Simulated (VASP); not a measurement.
The system is CdI.

```
Cd I
1.0
     3.16547    0.00000    0.00000
     0.00000    3.16547    0.00000
     0.00000    0.00000    7.46389
Cd I
1 1
Direct
  0.50000 0.50000 0.00000
  0.00000 0.00000 0.50000
```

The cell was generated, and may not be a known phase.

```yaml
Program: VASP 6.6.1
Task: relaxation of cell and atoms
Functional: PBE
Potentials_or_basis: VASP PAW PBE potentials, release 64 (Cd, I)
Cutoff: 600 eV
k_mesh: 6 × 6 × 4
Occupations: gaussian, width 0.1 eV
Spin: no spin polarisation
```

At the start: pressure 1.4 GPa; volume 37.39 Å³/atom.

Q: Where does the relaxation end?

A: Over 11 steps the energy falls by 52.8 meV/atom and the volume is 36.00 Å³/atom (-3.7 %); space group P4/mmm (No. 123, to 0.1 Å) before and after.

The path:
```csv
step,energy change (eV),largest force (eV/Å),pressure (GPa),volume (Å³)
1,0.0000,0.0000,1.41,74.79
2,-0.0592,0.0000,-0.15,78.35
3,-0.0668,0.0000,-0.67,80.04
4,-0.0669,0.0000,-0.74,80.29
5,-0.0824,0.0000,-0.71,78.60
6,-0.0996,0.0000,-0.56,75.66
7,-0.0932,0.0000,0.17,69.73
8,-0.1036,0.0000,-0.41,73.84
9,-0.1041,0.0000,-0.34,73.07
10,-0.1054,0.0000,0.15,71.62
11,-0.1057,0.0000,0.02,72.01
```

Final structure:
```xyz
2
Lattice="3.3087 0.0000 0.0000 0.0000 3.3087 0.0000 0.0000 0.0000 6.5777" Properties=species:S:1:pos:R:3 pbc="T T T"
Cd    1.6544    1.6544    0.0000
I     0.0000    0.0000    3.2889
```

Caveat: an odd number of electrons without spin polarisation forces a metal; a magnetic or distorted state may lie lower.

The PBE cell relaxation behind this (2 atoms in its input) took 3.8 min on one MPI rank of AMD EPYC 7R13 (Zen 3). The command was `mpirun -np 1 vasp_std > vasp.out`. The host was shared, so the time is rough.
